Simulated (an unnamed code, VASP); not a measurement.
Two plane-wave programs on P

Contents of POSCAR:

```
P
1.0
    1.6538346590     -5.4984059606      0.0000000000
    1.6538346590      5.4984059606      0.0000000000
    0.0000000000      0.0000000000      4.5468944061
P
4
Direct
    0.0955109276      0.9044890724      0.9118095445
    0.5955109276      0.4044890724      0.5881904555
    0.9044890724      0.0955109276      0.0881904555
    0.4044890724      0.5955109276      0.4118095445
```

Contents of INCAR.step1:

```
SYSTEM = P
PREC     = Accurate       ! precision mode
ENCUT    = 520            ! plane-wave cutoff, eV
ISMEAR   = 1              ! smearing method
SIGMA    = 0.1            ! smearing width, eV
LREAL    = .False.        ! projectors in reciprocal space
LASPH    = .True.         ! aspherical terms in the spheres
NELM     = 80             ! most SCF steps
NBANDS   = 18             ! bands
GGA      = PE             ! functional
ALGO     = Normal         ! electronic algorithm
EDIFF    = 1E-4           ! SCF threshold, eV
LWAVE    = .True.         ! write WAVECAR
LCHARG   = .False.        ! write CHGCAR
```

Contents of INCAR.step2:

```
SYSTEM = P
PREC     = Accurate       ! precision mode
ENCUT    = 520            ! plane-wave cutoff, eV
EDIFF    = 1E-7           ! SCF threshold, eV
ISMEAR   = 1              ! smearing method
SIGMA    = 0.1            ! smearing width, eV
LREAL    = .False.        ! projectors in reciprocal space
LASPH    = .True.         ! aspherical terms in the spheres
NELM     = 80             ! most SCF steps
ALGO     = Normal         ! electronic algorithm
ISIF     = 2              ! what is computed and relaxed
LWAVE    = .False.        ! write WAVECAR
LCHARG   = .False.        ! write CHGCAR
METAGGA  = R2SCAN         ! meta-GGA
LMIXTAU  = .True.       
NBANDS   = 18             ! bands
ISTART   = 1
```

The input KPOINTS:

```
regular mesh
0
Gamma
  10 10 7
  0 0 0
```

Input for the unnamed code:

```yaml
crystal:
  lattice:
    - [1.653834659, -5.4984059606, 0.0]
    - [1.653834659, 5.4984059606, 0.0]
    - [0.0, 0.0, 4.5468944061]
  atoms:
    - { symbol: P, position: [0.0955109276, 0.9044890724, 0.9118095445] }
    - { symbol: P, position: [0.5955109276, 0.4044890724, 0.5881904555] }
    - { symbol: P, position: [0.9044890724, 0.0955109276, 0.0881904555] }
    - { symbol: P, position: [0.4044890724, 0.5955109276, 0.4118095445] }
hamiltonian:
  xc: r2scan
  pseudopotentials:
    kind: paw
    paw:
      P: "pseudopotentials/P.paw"
basis:
  ecutwfc: 500
  fft_grid_basis: typed
kpoints:
  mp_grid: { grid: [10, 10, 7], shift: [0, 0, 0] }
magnetization:
  spin_polarized: false
scf:
  occupations: { method: methfessel_paxton, width: 0.1 }
  lower_state_search: "off"
output:
  stress: true
```

Alike in both runs: task single point; functional r2SCAN; k mesh 10 × 10 × 7; occupations methfessel-paxton of order 1, width 0.1 eV; no spin polarisation.

|  | VASP | unnamed code |
| --- | --- | --- |
| version | VASP 6.6.1 | unnamed code |
| potentials or method | VASP PAW PBE potentials, release 64 (P) | plane waves (500 eV) with PAW, scalar-relativistic |
| plane-wave cutoff (eV) | 520 | 500 |
| valence electrons in the cell | 20 | 20 |

```csv
,VASP,unnamed code,unnamed code less VASP
pressure (GPa),-0.7,-0.1,+0.63
"traceless stress, the component that is largest in VASP (GPa)",0.38,0.28,-0.099
```

VASP's potentials were made for PBE, not for r2SCAN.

Run times:

|  | unnamed code | VASP |
| --- | --- | --- |
| wall time | 6.9 s | not given |
| run on | 2 threads | 1 core |
| processor | Intel Xeon Platinum 8488C (Sapphire Rapids) | Intel Xeon 6975P-C (Granite Rapids) |
| launch command | `dft run input.yaml --threads 2 --pin off --max-ram 5120MiB --backend cpu --events-out ev --progress --plain --runs-dir out` | `mpirun -np 1 vasp_std > vasp.out` |

Each time is that of a single run on a host shared with other jobs, which can slow it. A run may also have computed things that aren't shown. The unnamed code was a development build.
